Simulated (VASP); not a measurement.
Wanted: the native input for a VASP 6.6.1 run.

- Task: electric field gradients
- Functional: PBEsol
- Potentials or basis: VASP PAW PBE potentials, release 64 (Ta_pv, C)
- Cutoff: 520 eV
- k mesh: 13 × 13 × 13
- Occupations: fermi-dirac, width 0.08 eV
- Spin: no spin polarisation
- Dipole correction: no
- Further INCAR settings: ALGO = Normal; EDIFF = 1e-08; NBANDS = 14

The structure of TaC lies in POSCAR:

```
TaC
1.0
   -0.0222700000      2.2158650000      2.2158650000
    2.2158650000     -0.0222700000      2.2158650000
    2.2158650000      2.2158650000     -0.0222700000
Ta C
1 1
Direct
    0.0000000000      0.0000000000      0.0000000000
    0.5000000000      0.5000000000      0.5000000000
```

This cell differs from its parent crystal: equal xy, yz and zx shear strains of -1 %.

The input as run:

INCAR

```
PREC = Accurate ; ENCUT = 520
EDIFF = 1E-8 ; ISMEAR = -1
SIGMA = 0.08 ; LREAL = F
LASPH = T ; NELM = 120
ALGO = Normal ; ISIF = 2
LWAVE = F ; LCHARG = F
GGA = PS ; LEFG = T
NBANDS = 14 ; GGA_COMPAT = F
```

KPOINTS

```
Automatic mesh
0
Gamma
  13 13 13
```

Potentials or basis: VASP PAW PBE potentials, release 64 (Ta_pv, C).

Launch:

```sh
$ cat potpaw_PBE.64/Ta_pv/POTCAR potpaw_PBE.64/C/POTCAR > POTCAR
$ mpirun -np 1 vasp_std > vasp.out
```

Results of the run:

```
Pressure                                : -2.4 GPa
Band gap on the k mesh                  : zero (an odd number of electrons rules out a gap without spin polarisation)
Largest electric field gradient by atom : Ta -4.1; C -0.5 V/Å²
```

Caveat: the cell differs from its parent crystal (equal xy, yz and zx shear strains of -1 %); without QUAD_EFG the Cq values of the log hold for a quadrupole moment of 1 mb, not for the nuclei; the PAW data sets were made with another functional, which shifts forces and pressure a little; spin-orbit coupling is left out, which moves the levels of the heavy elements; an odd number of electrons without spin polarisation forces a metal; a magnetic or distorted state may lie lower.

It took 32 s on 1 thread of Intel(R) Xeon(R) Platinum 8375C CPU @ 2.90GHz (Ice Lake), with other jobs on the host, peak memory 0.2 GiB.
